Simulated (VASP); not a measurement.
System: AlCl3, in a box.

```
Al Cl
1.0
    13.59215    0.00000    0.00000
     0.00000   14.09215    0.00000
     0.00000    0.00000   14.59215
Al Cl
1 3
Direct
  0.50296 0.50475 0.50070
  0.41049 0.43075 0.58901
  0.53606 0.44918 0.37228
  0.56233 0.63432 0.54079
```

Base run:

- Program: VASP 6.6.1
- Functional: PBEsol
- Potentials or basis: VASP PAW PBE potentials, release 64 (Al, Cl)
- Cutoff: 400 eV
- k mesh: 1 × 1 × 1
- Occupations: gaussian, width 0.005 eV
- Spin: no spin polarisation

Its results: gap between the frontier levels 5.62 eV; largest force 0.156 eV/Å.

Task: The run is repeated on the same cell with these changes: functional from PBEsol to r2SCAN; cutoff from 400 eV to 440 eV; further incar settings from ALGO = Normal; EDIFF = 1e-06; NBANDS = 20; NELMDL = -8 to ALGO = Normal; EDIFF = 1e-06; NBANDS = 20. What comes out?

Result: Gap between the frontier levels 6.43 eV; largest force 0.295 eV/Å.

Caveats: the PAW data sets were made with another functional, which shifts forces and pressure a little.

Wall-clock times with 4 atoms in the input: PBEsol single point, 2.2 min; r2SCAN single point, 8 min. They ran on one MPI rank of Intel Xeon Platinum 8375C (Ice Lake). The times give a sense of scale, and aren't a controlled comparison. The hosts were shared with other jobs, which can slow a run.
